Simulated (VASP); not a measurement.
# As (R-3m) in VASP: settings compared, part 3 of 3

VASP 6.6.1. The steps go on from the part before.

### 6 Single point, PBE0

This run uses another cell than the first one, of 21.10 Å³/atom.

Contents of POSCAR:

```
As
1.0
    1.8681737204      1.0785906003      3.4904769752
   -1.8681737204      1.0785906003      3.4904769752
    0.0000000000     -2.1571812007      3.4904769752
As
2
Direct
    0.2260000000      0.2260000000      0.2260000000
    0.7740000000      0.7740000000      0.7740000000
```

Contents of INCAR.step1:

```
PREC = Accurate
ENCUT = 520
EDIFF = 1E-5
ISMEAR = -1
SIGMA = 0.05
LREAL = F
LASPH = T
NELM = 60
ALGO = Normal
ISIF = 2
LWAVE = T
LCHARG = F
NBANDS = 12
GGA = PE
```

Contents of INCAR.step2:

```
PREC = Accurate
ENCUT = 520
EDIFF = 1E-7
ISMEAR = -1
SIGMA = 0.05
LREAL = F
LASPH = T
NELM = 60
ALGO = Normal
ISIF = 2
LWAVE = F
LCHARG = F
GGA = PE
LHFCALC = T
AEXX = 0.25
PRECFOCK = Normal
NBANDS = 12
ISTART = 1
```

Contents of KPOINTS:

```
regular mesh
0
Gamma
  6 6 6
```

Potentials or basis: VASP PAW PBE potentials, release 64 (As).

Command:

```bash
$ cat potpaw_PBE.64/As/POTCAR > POTCAR
$ cp INCAR.step1 INCAR
$ mpirun -np 1 vasp_std > vasp.out
$ cp INCAR.step2 INCAR
$ mpirun -np 1 vasp_std > vasp.out
```

OUTCAR:

```text
PREC = Accurate
   ENCUT = 520
   EDIFF = 1E-7
   ISMEAR = -1
   LREAL = F
   LASPH = T
   NELM = 60
   ISIF = 2
   GGA = PE
   LHFCALC = T
   AEXX = 0.25
   PRECFOCK = Normal
   ISTART = 1

 ion  position               nearest neighbor table
   1  0.226  0.226  0.226-   2 2.49   2 2.49   2 2.49
   2  0.774  0.774  0.774-   1 2.49   1 2.49   1 2.49

  LATTYP: Found a trigonal (rhomboedric) cell.
 ALAT       =     4.1032743324
 COS(alpha) =     0.5854247172

  Lattice vectors:
[... 553 lines left out ...]

 [... further k-points ...]

------------------------ aborting loop because EDIFF is reached ----------------------------------------

  FORCE on cell =-STRESS in cart. coord.  units (eV):
  Direction    XX          YY          ZZ          XY          YZ          ZX
  --------------------------------------------------------------------------------------
  -------------------------------------------------------------------------------------
  Total        0.5911278      0.5911278      0.5421910      0.0000000     -0.0000000      0.0000000
  in kB       22.4430587     22.4430587     20.5850976      0.0000000     -0.0000000      0.0000000
  external PRESSURE =      21.8237384 kB  Pullay stress =       0.0000000 kB

 VOLUME and BASIS-vectors are now :
 -----------------------------------------------------------------------------
  energy-cutoff  :      520.00
  volume of cell :       42.20
      direct lattice vectors                 reciprocal lattice vectors
     1.868173720  1.078590600  3.490476975     0.267641063  0.154522640  0.095497932
    -1.868173720  1.078590600  3.490476975    -0.267641063  0.154522640  0.095497932
     0.000000000 -2.157181201  3.490476975     0.000000000 -0.309045279  0.095497932

 POSITION                                       TOTAL-FORCE (eV/Angst)
 -----------------------------------------------------------------------------------
      0.00000     -0.00000      2.36654         0.000000     -0.000000      0.152882
      0.00000     -0.00000      8.10489         0.000000      0.000000     -0.152882
 -----------------------------------------------------------------------------------
    total drift:                                0.000000      0.000000     -0.000000

  FREE ENERGIE OF THE ION-ELECTRON SYSTEM (eV)
  ---------------------------------------------------
  free  energy   TOTEN  =       -12.3301571412 eV

  energy  without entropy=      -12.3282254415  energy(sigma->0) =      -12.32919129
```

OUTCAR.step1:

```text
PREC = Accurate
   ENCUT = 520
   EDIFF = 1E-5
   ISMEAR = -1
   LREAL = F
[... 583 lines left out ...]
      0.00000     -0.00000      2.36654         0.000000     -0.000000      0.529520
      0.00000     -0.00000      8.10489         0.000000      0.000000     -0.529520
 -----------------------------------------------------------------------------------
    total drift:                               -0.000000     -0.000000      0.000000

  FREE ENERGIE OF THE ION-ELECTRON SYSTEM (eV)
  ---------------------------------------------------
  free  energy   TOTEN  =        -9.3297253457 eV

  energy  without entropy=       -9.3277591565  energy(sigma->0) =       -9.32874225
```

OSZICAR.step1:

```text
N       E                     dE             d eps       ncg     rms          rms(c)
DAV:   1     0.281941442846E+02    0.28194E+02   -0.42275E+03   768   0.693E+02
DAV:   2    -0.778031704941E+01   -0.35974E+02   -0.34342E+02  1036   0.112E+02
DAV:   3    -0.934130293631E+01   -0.15610E+01   -0.15553E+01   964   0.234E+01
DAV:   4    -0.934858756707E+01   -0.72846E-02   -0.72842E-02   892   0.184E+00
DAV:   5    -0.934860527496E+01   -0.17708E-04   -0.17708E-04   976   0.975E-02    0.353E+00
DAV:   6    -0.933596341379E+01    0.12642E-01   -0.57233E-03   868   0.456E-01    0.212E+00
DAV:   7    -0.932955503220E+01    0.64084E-02   -0.12782E-02   864   0.701E-01    0.827E-02
DAV:   8    -0.932968432855E+01   -0.12930E-03   -0.33555E-04   928   0.109E-01    0.278E-02
DAV:   9    -0.932972562911E+01   -0.41301E-04   -0.49004E-05   932   0.448E-02    0.127E-02
DAV:  10    -0.932972534571E+01    0.28340E-06   -0.27656E-06   560   0.952E-03
   1 F= -.93297253E+01 E0= -.93287423E+01  d E =-.196619E-02
```

Wall time 28 min (1 thread of Intel Xeon Platinum 8559C (Emerald Rapids), shared host); peak memory 0.2 GiB.

Results:

| Quantity | Value |
| --- | --- |
| Free energy | -12.3302 eV |
| Pressure | 2.2 GPa |
| Largest force | 0.153 eV/Å |
| Band gap on the k mesh | zero (bands 5 and 6 overlap by 0.38 eV) |

Forces on the atoms (eV/Å):
```
As   0.000  0.000  0.153
As   0.000  0.000 -0.153
```

Caveat: the PAW data sets were made with another functional, which shifts forces and pressure a little.

### 7 The runs side by side

| level | potentials or basis | spin | cell | k mesh | cutoff (eV) | screening parameter | gap on the mesh (eV) | pressure (GPa) | largest force (eV/Å) |
| --- | --- | --- | --- | --- | --- | --- | --- | --- | --- |
| PBE0 | VASP PAW PBE potentials, release 64 (As_d) | off | a = 4.158 Å, angles 54.2°, 2 atoms | 4 × 4 × 4 | 400 | - | 1.08 | -0.8 | 0.31 |
| HSE06 | VASP PAW PBE potentials, release 64 (As) | non-collinear, zero start, SOC | a = 4.131 Å, angles 54.2°, 2 atoms | 4 × 4 × 4 | 520 | 0.2079 1/Å | - | 0.7 | 0.18 |
| PBE0 | VASP PAW PBE potentials, release 64 (As) | off | a = 4.047 Å, angles 54.2°, 2 atoms | 6 × 6 × 6 | 520 | - | none | 6.3 | 0.47 |
| PBE0 | VASP PAW PBE potentials, release 64 (As) | off | a = 4.075 Å, angles 54.2°, 2 atoms | 6 × 6 × 6 | 520 | - | none | 4.1 | 0.30 |
| PBE0 | VASP PAW PBE potentials, release 64 (As) | off | a = 4.103 Å, angles 54.2°, 2 atoms | 6 × 6 × 6 | 520 | - | none | 2.2 | 0.15 |

Alike in all rows: task single point; smearing fermi-dirac 0.05 eV.

Caveats: some runs use coarse meshes; the PAW data sets were made with another functional, which shifts forces and pressure a little; the cell stands under pressure (at least some runs).

Total energies depend on the potentials used, so only differences within one code and one set of settings carry meaning.
